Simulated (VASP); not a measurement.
# HfS2 (P-3m1) in VASP: a series of runs, part 2 of 2

VASP 6.6.1.

### 3 Vibrations by perturbation theory, PBEsol

This run uses another cell than the first one, of 14.56 Å³/atom.

Input file INCAR:

```
ALGO = Normal ; EDIFF = 1E-8
ENCUT = 500 ; GGA = PS
GGA_COMPAT = F ; IBRION = 8
ISIF = 2 ; ISMEAR = -1
LASPH = T ; LCHARG = T
LREAL = F ; LWAVE = F
NELM = 120 ; NSW = 1
PREC = Accurate ; SIGMA = 0.15
```

Input file KPOINTS:

```
k-points
0
Gamma
  18 18 8
```

Input file POSCAR:

```
HfS2
1.0
    3.1656389401      0.0000000000      0.0000000000
   -1.5828194701      2.7415237414      0.0000000000
    0.0000000000      0.0000000000      5.0328589453
Hf S
1 2
Direct
    0.0000000000      0.0000000000      0.0000000000
    0.6666666667      0.3333333333      0.6908941493
    0.3333333333      0.6666666667      0.3091058507
```

Potentials or basis: VASP PAW PBE potentials, release 64 (Hf_pv, S).

The run is started by

```
$ cat potpaw_PBE.64/Hf_pv/POTCAR potpaw_PBE.64/S/POTCAR > POTCAR
$ mpirun -np 1 vasp_std > vasp.out
```

OUTCAR:

```text
EDIFF = 1E-8
   ENCUT = 500
   GGA = PS
   IBRION = 8
   ISIF = 2
   ISMEAR = -1
   LASPH = T
   LREAL = F
   NELM = 120
   NSW = 1
   PREC = Accurate

 ion  position               nearest neighbor table
   1  0.000  0.000  0.000-   2 2.40   3 2.40   2 2.40   3 2.40   2 2.40   3 2.40
   2  0.667  0.333  0.691-   1 2.40   1 2.40   1 2.40   3 2.65   3 2.65   3 2.65
   3  0.333  0.667  0.309-   1 2.40   1 2.40   1 2.40   2 2.65   2 2.65   2 2.65

  LATTYP: Found a hexagonal cell.
 ALAT       =     3.1656389401
 C/A-ratio  =     1.5898398524

  Lattice vectors:

 A1 = (   3.1656389401,   0.0000000000,   0.0000000000)
 A2 = (  -1.5828194701,   2.7415237414,   0.0000000000)
 A3 = (   0.0000000000,   0.0000000000,   5.0328589453)

Analysis of symmetry for initial positions (statically):
=====================================================================
 Subroutine PRICEL returns:
 Original cell was already a primitive cell.

 Routine SETGRP: Setting up the symmetry group for a
 hexagonal supercell.

 Subroutine GETGRP returns: Found 12 space group operations
 (whereof 12 operations were pure point group operations)
 out of a pool of 24 trial point group operations.

The static configuration has the point symmetry D_3d.

Analysis of symmetry for dynamics (positions and initial velocities):
=====================================================================
 Subroutine PRICEL returns:
[... 636 lines left out ...]
--------------------------------------- Ionic step        4  -------------------------------------------

------------------------ aborting loop because EDIFF is reached ----------------------------------------
[... 11 lines left out ...]
[... ionic steps 8 to 8 ...]

--------------------------------------- Ionic step        9  -------------------------------------------

 Free energy of the ion-electron system (eV)
  ---------------------------------------------------
  ---------------------------------------------------
  free energy    TOTEN  =        -0.12769412 eV

  energy without entropy =       -0.12772379

------------------------ aborting loop because EDIFF is reached ----------------------------------------

 INTERNAL STRAIN TENSOR  FOR ION    2  DIRECTION 3   (eV/Angst):
 -----------------------------------------------------------------------------
    15.66991 -0.00000  0.00000
    -0.00000 15.66991 -0.00000
    -0.00000 -0.00000 14.44217

 INTERNAL STRAIN TENSOR FOR ION    3 for displacements in x,y,z  (eV/Angst):
          X           Y           Z          XY          YZ          ZX
  --------------------------------------------------------------------------------
  x    -0.00000     0.00000     0.00000     5.82178     0.00000   -11.91560
  y     5.82178    -5.82178     0.00000     0.00000   -12.86213     0.00000
  z   -15.66991   -15.66991   -14.44217     0.00000    -0.00000    -0.00000

 SECOND DERIVATIVES (NOT SYMMETRIZED)
 ------------------------------------
               1X          1Y          1Z          2X          2Y          2Z          3X          3Y          3Z
  1X    -9.362976    0.000000    0.000000    4.681488   -0.000000    0.000000    4.681488   -0.000000    0.000000
  1Y     0.000000   -9.362976    0.000000   -0.000000    4.681488    0.000000   -0.000000    4.681488    0.000000
  1Z    -0.000000    0.000000  -29.561287    0.000000    0.000000   14.780643   -0.000000    0.000000   14.780643
  2X     4.677796   -0.000000   -0.000000   -7.142558    0.000000    0.000000    2.464762   -0.000000    0.000000
  2Y    -0.000000    4.677796   -0.000000    0.000000   -7.142558    0.000000   -0.000000    2.464762    0.000000
  2Z     0.000000   -0.000000   14.776164    0.000000    0.000000  -19.974109   -0.000000   -0.000000    5.197945
  3X     4.677796   -0.000000   -0.000000    2.464762   -0.000000    0.000000   -7.142558    0.000000    0.000000
  3Y    -0.000000    4.677796   -0.000000   -0.000000    2.464762    0.000000    0.000000   -7.142558    0.000000
  3Z     0.000000   -0.000000   14.776164   -0.000000   -0.000000    5.197945    0.000000    0.000000  -19.974109

 Eigenvectors and eigenvalues of the dynamical matrix
 ----------------------------------------------------

   1 f  =   13.851208 THz    87.029709 2PiTHz  462.026581 cm-1    57.283970 meV
             X         Y         Z           dx          dy          dz
      0.000000  0.000000  0.000000    -0.000000   -0.000000   -0.000000
      1.582819  0.913841  3.477173    -0.000000   -0.000000   -0.707107
     -0.000000  1.827682  1.555686     0.000000    0.000000    0.707107
[... 43 lines left out ...]
   9 f/i=    0.001211 THz     0.007612 2PiTHz    0.040410 cm-1     0.005010 meV
             X         Y         Z           dx          dy          dz
      0.000000  0.000000  0.000000    -0.854463   -0.073556    0.000000
      1.582819  0.913841  3.477173    -0.362310   -0.031189    0.000000
     -0.000000  1.827682  1.555686    -0.362310   -0.031189    0.000000

--------------------------------------------------------------------------------------------------------

 ELASTIC MODULI CONTR FROM IONIC RELAXATION (kBar)
 Direction    XX          YY          ZZ          XY          YZ          ZX
 --------------------------------------------------------------------------------
 XX        -974.4377   -456.8170   -659.5576      0.0000    571.7929     -0.0000
 YY        -456.8170   -974.4377   -659.5576      0.0000   -571.7929      0.0000
 ZZ        -659.5576   -659.5576   -607.8809      0.0000     -0.0000     -0.0000
 XY           0.0000      0.0000      0.0000   -258.8104      0.0000    529.7145
 YZ         571.7929   -571.7929     -0.0000      0.0000  -1263.2690      0.0000
 ZX          -0.0000      0.0000     -0.0000    529.7145      0.0000  -1084.1818
 --------------------------------------------------------------------------------
```

OSZICAR:

```text
N       E                     dE             d eps       ncg     rms          rms(c)
DAV:   1     0.883679407095E+02    0.88368E+02   -0.11492E+04  7988   0.134E+03
DAV:   2    -0.190784367804E+02   -0.10745E+03   -0.10560E+03 10551   0.272E+02
DAV:   3    -0.230917982750E+02   -0.40134E+01   -0.39567E+01 10875   0.455E+01
DAV:   4    -0.231252696329E+02   -0.33471E-01   -0.33441E-01 10424   0.491E+00
[... 81 lines left out ...]
RMM:   9    -0.127693708639E+00    0.22967E-05    0.99010E-08 13822   0.450E-04    0.212E-04
RMM:  10    -0.127693866928E+00   -0.15829E-06   -0.62481E-08 14481   0.176E-04    0.894E-05
RMM:  11    -0.127694070729E+00   -0.20380E-06    0.34197E-08 14163   0.777E-05    0.342E-05
RMM:  12    -0.127694113071E+00   -0.42342E-07    0.12298E-07 14847   0.458E-05    0.959E-06
RMM:  13    -0.127694116937E+00   -0.38661E-08    0.73181E-08 14580   0.333E-05    0.749E-06
 Linear response finished
```

stdout:

```text
POSCAR found type information on POSCAR HfS
 POSCAR found :  2 types and       3 ions
 scaLAPACK will be used
 -----------------------------------------------------------------------------
|                                                                             |
|                                                                             |
|     You enforced a specific xc type in the INCAR file but a different       |
|     I HOPE YOU KNOW WHAT YOU ARE DOING!                                     |
|                                                                             |
 -----------------------------------------------------------------------------

 LDA part: xc-table for (Slater+PW92), standard interpolation
 POSCAR, INCAR and KPOINTS ok, starting setup
 FFT: planning ... GRIDC
 FFT: planning ... GRID_SOFT
 FFT: planning ... GRID
 WAVECAR not read
 entering main loop
 Linear response reoptimize wavefunctions to high precision
 Linear response DOF=           4
 Linear response progress:
 first order change of Fermi-energy   0.29046E-03
 force on displaced ion       1 direction 1 :  -9.363   0.000   0.000
 Linear response progress:
 first order change of Fermi-energy   0.21936E-03
 force on displaced ion       1 direction 3 :  -0.000  -0.000 -29.561
 Linear response progress:
 first order change of Fermi-energy  -0.15754E-04
 force on displaced ion       2 direction 1 :  -7.143  -0.001  -0.000
 Linear response progress:
 first order change of Fermi-energy  -0.62841E+00
 force on displaced ion       2 direction 3 :  -0.000  -0.000 -19.974
 Linear response finished
```

Run time: 15 min. Hardware: 1 thread of Intel Xeon 6975P-C (Granite Rapids), shared host; peak memory 1.6 GiB.

What came out:

* Highest phonon frequency at Γ, LO-TO splitting left out: 462 cm⁻¹

Phonon frequencies in cm⁻¹ (negative: imaginary):
| q point | frequencies |
| --- | --- |
| (0.000, 0.000, 0.000) | 0 0 0 232 232 285 285 413 462 |

Caveat: the cell stands under pressure or tension, which shifts response properties; the PAW data sets were made with another functional, which shifts forces and pressure a little; spin-orbit coupling is left out, which moves the levels of the heavy elements.
